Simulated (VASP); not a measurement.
## AlP: single point with HSE06

AlP:

```
Al P
1.0
     0.00000    2.68448    2.79175
     2.68448    0.00000    2.79175
     2.68448    2.68448    0.00000
Al P
1 1
Cartesian
  0.0000 0.0000 0.0000
  1.3422 1.3422 1.3959
```

This cell differs from its parent crystal: epitaxial xy strain -2.0%.

```
Program             : VASP 6.6.1
Task                : single point
Functional          : HSE06
Potentials or basis : VASP PAW PBE potentials, release 64 (Al, P)
Cutoff              : 400 eV
k mesh              : 6 × 6 × 6
Occupations         : gaussian, width 0.01 eV
Spin                : no spin polarisation
```

```json
{
  "Pressure": "1.6 GPa",
  "Band gap on the k mesh": "2.11 eV (least direct gap 4.24 eV)"
}
```

Stress tensor (GPa, compression positive):
```
 2.58  0.00  0.00
 0.00  2.58  0.00
 0.00  0.00 -0.40
```

Levels at points of the mesh, in eV from the valence-band top:
| k point | band 2 | band 3 | band 4 | band 5 | band 6 | band 7 |
| --- | --- | --- | --- | --- | --- | --- |
| (0.00, 0.00, 0.00) | -0.21 | 0.00 | 0.00 | 4.24 | 5.43 | 5.43 |
| (0.50, 0.00, 0.00) | -6.23 | -1.10 | -0.74 | 3.57 | 5.56 | 5.88 |
| (0.50, 0.50, 0.00) | -6.17 | -2.22 | -2.22 | 2.33 | 3.40 | 12.57 |
| (0.50, 0.00, 0.50) | -5.88 | -2.52 | -2.50 | 2.11 | 3.04 | 11.99 |

Wall time 25 min on 1 thread of Intel Xeon 8259CL (shared host), peak memory 0.26 GiB.

Caveat: the cell differs from its parent crystal (epitaxial xy strain -2.0%); the PAW data sets were made with another functional, which shifts forces and pressure a little. A k mesh can miss the band edges.
